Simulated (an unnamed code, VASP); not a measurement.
**Two plane-wave programs on Hf4F**

File INCAR:

```
PREC     = Accurate       # precision mode
ENCUT    = 640            # plane-wave cutoff, eV
EDIFF    = 1E-6           # SCF threshold, eV
ISMEAR   = 0              # smearing method
SIGMA    = 0.1            # smearing width, eV
LREAL    = False          # projectors in reciprocal space
LASPH    = True           # aspherical terms in the spheres
NELM     = 300            # most SCF steps
ALGO     = Normal         # electronic algorithm
ISIF     = 2              # what is computed and relaxed
LWAVE    = False          # write WAVECAR
LCHARG   = False          # write CHGCAR
LDIPOL   = True         
IDIPOL   = 3            
DIPOL    = 0.5 0.5 0.372
GGA      = PE             # functional
NBANDS   = 32             # bands
GGA_COMPAT= False        
NELMDL   = -8           
AMIX     = 0.1          
BMIX     = 1E-4         
AMIX_MAG = 0.4          
BMIX_MAG = 1E-4         
KPAR     = 4
```

File KPOINTS:

```
regular mesh
0
Gamma
  9 9 1
```

POSCAR

```
Hf4F
1.0
    3.2048170381      0.0000000000      0.0000000000
   -1.6024085190      2.7754529695      0.0000000000
    0.0000000000      0.0000000000     24.5281466259
Hf F
4 1
Direct
    0.6666666667      0.3333333333      0.1630779553
    0.3333333333      0.6666666667      0.2663815885
    0.6666666667      0.3333333333      0.3732987945
    0.3333333333      0.6666666667      0.4699966451
    0.6666666667      0.3333333333      0.5870050781
```

Input for the unnamed code:

```yaml
crystal:
  lattice:
    - [3.2048170381, 0.0, 0.0]
    - [-1.602408519, 2.7754529695, 0.0]
    - [0.0, 0.0, 24.5281466259]
  atoms:
    - { symbol: Hf, position: [0.6666666667, 0.3333333333, 0.1630779553] }
    - { symbol: Hf, position: [0.3333333333, 0.6666666667, 0.2663815885] }
    - { symbol: Hf, position: [0.6666666667, 0.3333333333, 0.3732987945] }
    - { symbol: Hf, position: [0.3333333333, 0.6666666667, 0.4699966451] }
    - { symbol: F, position: [0.6666666667, 0.3333333333, 0.5870050781] }
basis:
  ecutwfc: 420
kpoints:
  mp_grid: { grid: [9, 9, 1] }
hamiltonian:
  xc: pbe
scf:
  occupations: { method: gaussian, width: 0.1 }
output:
  forces: true
  eigenvalues: true
efield:
  axis: 3
  dipole_correction: true
  ramp_width: 0.04
```

Alike in both runs: task single point; functional PBE; k mesh 9 × 9 × 1; occupations gaussian, width 0.1 eV; no spin polarisation.

|  | VASP | unnamed code |
| --- | --- | --- |
| version | VASP 6.6.1 | unnamed code |
| potentials or method | VASP PAW PBE potentials, release 64 (Hf_pv, F) | scalar-relativistic, plane waves, PAW |
| plane-wave cutoff (eV) | 640 | 420 |
| valence electrons in the cell | 47 | 111 |

|  | VASP | unnamed code | unnamed code less VASP |
| --- | --- | --- | --- |
| gap on the k mesh at the Fermi level (eV) | none | none | - |
| rms of the force components (eV/Å) | 0.927 | 0.937 | +0.0098 |

Atom by atom the forces differ by 0.021 eV/Å (rms over components). A gap of «none» marks a metal or a gap that the smearing closes. With one functional, cell and mesh, what is left measures potentials, basis and numerics. VASP's potentials hold 47 valence electrons a cell and the unnamed code's 111, so a difference there can come from the potentials and not from the codes.

Neither program's run includes spin-orbit coupling.

How long it took:

|  | unnamed code | VASP |
| --- | --- | --- |
| wall time | 22 s | not given |
| run on | 1 thread | 4 cores (one MPI rank each) |
| processor | Arm Neoverse V2 | Intel Xeon Platinum 8259CL (Skylake/Cascade Lake) |
| launch command | `dft run input.yaml --threads 1 --pin off --max-ram 3072MiB --backend cpu --events-out ev --progress --plain --runs-dir out` | `mpirun -np 4 vasp_std > vasp.out` |

Each run was timed once on a shared host, so it is rough. A time includes anything else that the run computed. The unnamed code was a development build.
